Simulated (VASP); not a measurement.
# B3As4 (P3m1) in VASP: single point with PBE

Aim: the single point of B3As4 with PBE.

All numbers are computed with VASP 6.6.1; they aren't measurements. Logs are shortened: lines on timing, memory, paths and dates and some standing lists are left out, and cuts for length are marked.

## Step 1: The cell of the first run

Symmetry: P3m1, No. 156, trigonal system. Conventional cell: a = 5.153 Å, b = 5.153 Å, c = 5.427 Å, α = 90.00°, β = 90.00°, γ = 120.00°. B (site symmetry m) has 2 B at 1.77 Å and 3 As at 2.14 to 2.27 Å within 2.4 Å. As (site symmetry m) has 3 B at 2.27 to 3.11 Å and 4 As at 2.57 to 2.58 Å within 3.2 Å. As (site symmetry 3m) has 3 B at 2.14 Å within 2.8 Å.

The cell was generated, and may not be a known phase.

## Step 2: Single point, PBE

Contents of INCAR:

```
SYSTEM = B3As4
ALGO = Normal
EDIFF = 1E-6
ENCUT = 500
GGA = PE
GGA_COMPAT = .False.
ISIF = 2
ISMEAR = 0
LASPH = .True.
LCHARG = .True.
LELF = .True.
LREAL = .False.
LVHAR = .True.
LWAVE = .False.
NBANDS = 24
NELM = 120
PREC = Accurate
SIGMA = 0.2
```

Contents of KPOINTS:

```
k-points
0
Gamma
  3 3 3
  0 0 0
```

Contents of POSCAR:

```
B3As4
1.0
    5.1529005978      0.0000000000      0.0000000000
   -2.5764502989      4.4625428208      0.0000000000
    0.0000000000      0.0000000000      5.4269049920
B As
3 4
Direct
    0.8853652593      0.1146347407      0.7597326171
    0.8853652593      0.7707305085      0.7597326171
    0.2292694915      0.1146347407      0.7597326171
    0.1665082065      0.8334917935      0.4197050487
    0.1665082065      0.3330164031      0.4197050487
    0.6669835969      0.8334917935      0.4197050487
    0.6666666700      0.3333333300      0.9232310328
```

Potentials or basis: VASP PAW PBE potentials, release 64 (B, As).

Command:

```
cat potpaw_PBE.64/B/POTCAR potpaw_PBE.64/As/POTCAR > POTCAR
mpirun -np 1 vasp_std > vasp.out
```

OUTCAR:

```text
SYSTEM = B3As4
   EDIFF = 1E-6
   ENCUT = 500
   GGA = PE
   ISIF = 2
   ISMEAR = 0
   LASPH = .True.
   LREAL = .False.
   NELM = 120
   PREC = Accurate

 ion  position               nearest neighbor table
   1  0.885  0.115  0.760-   2 1.77   3 1.77   7 2.14   6 2.27   5 2.27
   2  0.885  0.771  0.760-   1 1.77   3 1.77   7 2.14   4 2.27   6 2.27
   3  0.229  0.115  0.760-   2 1.77   1 1.77   7 2.14   4 2.27   5 2.27
   4  0.167  0.833  0.420-   3 2.27   2 2.27   5 2.57   6 2.57   5 2.58   6 2.58
   5  0.167  0.333  0.420-   1 2.27   3 2.27   4 2.57   6 2.57   6 2.58   4 2.58
   6  0.667  0.833  0.420-   1 2.27   2 2.27   5 2.57   4 2.57   5 2.58   4 2.58
   7  0.667  0.333  0.923-   2 2.14   3 2.14   1 2.14

  LATTYP: Found a hexagonal cell.
 ALAT       =     5.1529005978
 C/A-ratio  =     1.0531747875

  Lattice vectors:

 A1 = (   5.1529005978,   0.0000000000,   0.0000000000)
 A2 = (  -2.5764502989,   4.4625428208,   0.0000000000)
 A3 = (   0.0000000000,   0.0000000000,   5.4269049920)

Analysis of symmetry for initial positions (statically):
=====================================================================
 Subroutine PRICEL returns:
 Original cell was already a primitive cell.

 Routine SETGRP: Setting up the symmetry group for a
 hexagonal supercell.

 Subroutine GETGRP returns: Found  6 space group operations
 (whereof  6 operations were pure point group operations)
 out of a pool of 24 trial point group operations.

The static configuration has the point symmetry C_3v.

Analysis of symmetry for dynamics (positions and initial velocities):
=====================================================================
 Subroutine PRICEL returns:
 Original cell was already a primitive cell.

 Routine SETGRP: Setting up the symmetry group for a
 hexagonal supercell.

 Subroutine GETGRP returns: Found  6 space group operations
 (whereof  6 operations were pure point group operations)
 out of a pool of 24 trial point group operations.

The dynamic configuration has the point symmetry C_3v.

 Subroutine INISYM returns: Found  6 space group operations
 (whereof  6 operations are pure point group operations),
 and found     1 'primitive' translations

----------------------------------------------------------------------------------------

                                     Primitive cell

  volume of cell :     124.7919

  direct lattice vectors                    reciprocal lattice vectors
     5.152900598  0.000000000  0.000000000     0.194065455  0.112043743  0.000000000
    -2.576450299  4.462542821  0.000000000     0.000000000  0.224087486  0.000000000
     0.000000000  0.000000000  5.426904992     0.000000000  0.000000000  0.184267092

  length of vectors
     5.152900598  5.152900598  5.426904992     0.224087486  0.224087486  0.184267092

  position of ions in fractional coordinates (direct lattice)
     0.885365259  0.114634741  0.759732617
     0.885365259  0.770730509  0.759732617
     0.229269491  0.114634741  0.759732617
     0.166508206  0.833491794  0.419705049
     0.166508206  0.333016403  0.419705049
     0.666983597  0.833491794  0.419705049
     0.666666670  0.333333330  0.923231033

  ion indices of the primitive-cell ions
   primitive index   ion index
                 1           1
                 2           2
                 3           3
                 4           4
                 5           5
                 6           6
                 7           7

----------------------------------------------------------------------------------------

 KPOINTS: k-points

Automatic generation of k-mesh.
 Grid dimensions read from file:
 generate k-points for:    3    3    3

 Generating k-lattice:

  Cartesian coordinates                     Fractional coordinates (reciprocal lattice)
     0.064688485  0.037347914  0.000000000     0.333333333  0.000000000  0.000000000
     0.000000000  0.074695829  0.000000000     0.000000000  0.333333333  0.000000000
     0.000000000  0.000000000  0.061422364     0.000000000  0.000000000  0.333333333

  Length of vectors
     0.074695829  0.074695829  0.061422364

  Shift w.r.t. Gamma in fractional coordinates (k-lattice)
     0.000000000  0.000000000  0.000000000

 Subroutine IBZKPT returns following result:
 ===========================================

 Found      7 irreducible k-points:

 Following reciprocal coordinates:
            Coordinates               Weight
  0.000000  0.000000  0.000000      1.000000
  0.333333  0.000000  0.000000      6.000000
  0.333333  0.333333  0.000000      2.000000
  0.000000  0.000000  0.333333      2.000000
  0.333333  0.000000  0.333333      6.000000
  0.000000  0.333333  0.333333      6.000000
  0.333333  0.333333  0.333333      4.000000
   k-points           NKPTS =      7   k-points in BZ     NKDIM =      7   number of bands    NBANDS=     24
   number of dos      NEDOS =    301   number of ions     NIONS =      7
   total plane-waves  NPLWV =  64000
   dimension x,y,z NGX =    40 NGY =   40 NGZ =   40
   dimension x,y,z NGXF=    80 NGYF=   80 NGZF=   80
   ions per type =               3   4
   NGX,Y,Z   is equivalent  to a cutoff of  12.91, 12.91, 12.25 a.u.
   NGXF,Y,Z  is equivalent  to a cutoff of  25.81, 25.81, 24.51 a.u.
 SYSTEM =  B3As4
   PREC   = accura    normal or accurate (medium, high low for compatibility)
   ISTART =      0    job   : 0-new  1-cont  2-samecut
   ICHARG =      2    charge: 1-file 2-atom 10-const
   ISPIN  =      1    spin polarized calculation?
   LNONCOLLINEAR =      F non collinear calculations
   LSORBIT =      F    spin-orbit coupling
   LASPH  =      T    aspherical Exc in radial PAW
   ENCUT  =  500.0 eV  36.75 Ry    6.06 a.u.   9.39  9.39  9.89*2*pi/ulx,y,z
   NELM   =    120;   NELMIN=  2; NELMDL= -5     # of ELM steps
   EDIFF  = 0.1E-05   stopping-criterion for ELM
   LREAL  =      F    real-space projection
   EDIFFG = 0.1E-04   stopping-criterion for IOM
   NSW    =      0    number of steps for IOM
   IBRION =     -1    ionic relax: 0-MD 1-quasi-New 2-CG
   NFREE  =      0    steps in history (QN), initial steepest desc. (CG)
   ISIF   =      2    stress and relaxation
   ISYM   =      2    0-nonsym 1-usesym 2-fastsym
   POTIM  = 0.5000    time-step for ionic-motion
   TEBEG  =    0.0;   TEEND  =   0.0 temperature during run
   PSTRESS=    0.0 pullay stress
   NELECT =      29.0000    total number of electrons
   NUPDOWN=      -1.0000    fix difference up-down
   EMIN   =  10.00;   EMAX   =-10.00  energy-range for DOS
   EFERMI =   0.00;   METHOD = LEGACY
   ISMEAR =     0;   SIGMA  =   0.20  broadening in eV -4-tet -1-fermi 0-gaus
   EFERMI_NEDOS =   21; number of points for ismear=-14 and -15
   IALGO  =     38    algorithm
   IMIX   =      4    mixing-type and parameters
     AMIX     =   0.40;   BMIX     =  1.00
     AMIX_MAG =   1.60;   BMIX_MAG =  1.00
  volume/ion in A,a.u.               =      17.83       120.31
  Fermi-wavevector in a.u.,A,eV,Ry     =   1.006496  1.902002 13.783166  1.013034
  Thomas-Fermi vector in A             =   2.139242
   LORBIT       =      0    0 simple, 1 ext, 2 COOP (PROOUT), +10 PAW based schemes
   GGA     = PE    functional components
   LHFCALC =     F    Hartree Fock is set to
   AEXX    =    0.0000 exact exchange contribution
   IVDW    =     0    specifies the selected vdW correction
   LEPSILON=     F    determine dielectric tensor
   LRPA    =     F    only Hartree local field effects (RPA)
 non-spin polarized calculation
 Gauss-broadening in eV      SIGMA  =   0.20
  energy-cutoff  :      500.00
  volume of cell :      124.79
 maximum number of plane-waves:      3194
 NGX is ok and might be reduce to    40

 number of electron      28.9999999 magnetization

 Free energy of the ion-electron system (eV)
  ---------------------------------------------------
  ext. energy  EPLUGINS =         0.00000000
  ---------------------------------------------------
  free energy    TOTEN  =       -35.25847090 eV

  energy without entropy =      -35.22959072  energy(sigma->0) =      -35.24403081

 E-fermi :   4.6237     XC(G=0):  -9.4855

 val. band max:        4.3266773885   @ k =   0.3333   0.3333   0.3333
 cond. band min:       4.7389076943   @ k =   0.3333   0.0000   0.3333
 fundamental gap:      0.4122303059
 Fermi energy:         4.6237298181

 k-point     1 :       0.0000    0.0000    0.0000
  band No.  band energies     occupation
      1     -11.5084      2.00000
      2      -7.1393      2.00000
      3      -5.9977      2.00000
      4      -5.5705      2.00000
      5      -5.5705      2.00000
      6      -2.7624      2.00000
[... 16 lines left out ...]
     23      10.8965      0.00000
     24      10.8965      0.00000

 k-point     2 :       0.3333    0.0000    0.0000
  band No.  band energies     occupation
      1     -10.9775      2.00000
      2      -8.2342      2.00000
      3      -6.9307      2.00000
      4      -5.9725      2.00000
      5      -5.1918      2.00000
      6      -2.2745      2.00000
[... 16 lines left out ...]
     23       9.5292      0.00000
     24       9.8206      0.00000

 k-point     3 :       0.3333    0.3333    0.0000
  band No.  band energies     occupation
      1     -10.5109      2.00000
      2      -8.8663      2.00000
      3      -7.5981      2.00000
      4      -5.6086      2.00000
      5      -5.1618      2.00000
      6      -2.3631      2.00000
[... 16 lines left out ...]
     23       9.4505      0.00000
     24       9.4623      0.00000

 k-point     4 :       0.0000    0.0000    0.3333
  band No.  band energies     occupation
      1     -11.4340      2.00000
      2      -7.5854      2.00000
      3      -5.7550      2.00000
      4      -5.5288      2.00000
      5      -5.5288      2.00000
      6      -2.8694      2.00000
[... 16 lines left out ...]
     23      10.0680      0.00000
     24      10.3404      0.00000

 k-point     5 :       0.3333    0.0000    0.3333
  band No.  band energies     occupation
      1     -10.9142      2.00000
      2      -8.1473      2.00000
      3      -7.2036      2.00000
      4      -5.9140      2.00000
      5      -5.3186      2.00000
      6      -2.3060      2.00000
[... 16 lines left out ...]
     23       9.3933      0.00000
     24       9.7108      0.00000

 k-point     6 :       0.0000    0.3333    0.3333
  band No.  band energies     occupation
      1     -10.9133      2.00000
      2      -8.1910      2.00000
      3      -7.0901      2.00000
      4      -5.9160      2.00000
      5      -5.4472      2.00000
      6      -2.3500      2.00000
[... 16 lines left out ...]
     23       9.6936      0.00000
     24      10.2150      0.00000

 k-point     7 :       0.3333    0.3333    0.3333
  band No.  band energies     occupation
      1     -10.4591      2.00000
      2      -8.8328      2.00000
      3      -7.4041      2.00000
      4      -5.9504      2.00000
      5      -5.5467      2.00000
      6      -2.6689      2.00000
[... 16 lines left out ...]
     23       8.7403      0.00000
     24      10.0588      0.00000

------------------------ aborting loop because EDIFF is reached ----------------------------------------

  FORCE on cell =-STRESS in cart. coord.  units (eV):
  Direction    XX          YY          ZZ          XY          YZ          ZX
  --------------------------------------------------------------------------------------
  -------------------------------------------------------------------------------------
  Total        0.2617351      0.2617351      0.3539521     -0.0000000      0.0000000      0.0000000
  in kB        3.3603628      3.3603628      4.5443173     -0.0000000      0.0000000      0.0000000
  external PRESSURE =       3.7550143 kB  Pullay stress =       0.0000000 kB

 VOLUME and BASIS-vectors are now :
 -----------------------------------------------------------------------------
  energy-cutoff  :      500.00
  volume of cell :      124.79
      direct lattice vectors                 reciprocal lattice vectors
     5.152900598  0.000000000  0.000000000     0.194065455  0.112043743  0.000000000
    -2.576450299  4.462542821  0.000000000     0.000000000  0.224087486  0.000000000
     0.000000000  0.000000000  5.426904992     0.000000000  0.000000000  0.184267092

 POSITION                                       TOTAL-FORCE (eV/Angst)
 -----------------------------------------------------------------------------------
      4.26685      0.51156      4.12300         0.012073     -0.006970      0.028084
      2.57645      3.43942      4.12300         0.000000      0.013940      0.028084
      0.88605      0.51156      4.12300        -0.012073     -0.006970      0.028084
     -1.28945      3.71949      2.27770         0.029579     -0.017077     -0.037061
      0.00000      1.48610      2.27770         0.000000      0.034155     -0.037061
      1.28945      3.71949      2.27770        -0.029579     -0.017077     -0.037061
      2.57645      1.48751      5.01029         0.000000     -0.000000      0.026932
 -----------------------------------------------------------------------------------
    total drift:                               -0.000025      0.000014      0.000010

  FREE ENERGIE OF THE ION-ELECTRON SYSTEM (eV)
  ---------------------------------------------------
  free  energy   TOTEN  =       -35.2584709047 eV

  energy  without entropy=      -35.2295907154  energy(sigma->0) =      -35.24403081
```

Run time: 18 s. Hardware: 1 thread of Intel Xeon 8481C, shared host; peak memory 0.23 GiB.

Results:

```yaml
Free_energy: -35.2585 eV
Pressure: 0.4 GPa
Largest_force: 0.050 eV/Å
Band_gap_on_the_k_mesh: zero (an odd number of electrons rules out a gap without spin polarisation)
```

Forces on the atoms (eV/Å):
```
B    0.012 -0.007  0.028
B    0.000  0.014  0.028
B   -0.012 -0.007  0.028
As   0.030 -0.017 -0.037
As   0.000  0.034 -0.037
As  -0.030 -0.017 -0.037
As   0.000  0.000  0.027
```

Levels at points of the mesh, in eV from the Fermi level:
```
           k point  band 11  band 12  band 13  band 14  band 15  band 16  band 17  band 18
(0.00, 0.00, 0.00)    -3.79    -3.37    -3.37    -1.44     0.58     0.58     1.27     2.36
```

Caveat: the k points lie up to 0.47 Å⁻¹ apart, too coarse for converged energies and pressures of a metal; an odd number of electrons without spin polarisation forces a metal; a magnetic or distorted state may lie lower.

The gap in the log of VASP goes by the Fermi energy; the results here count the filled bands.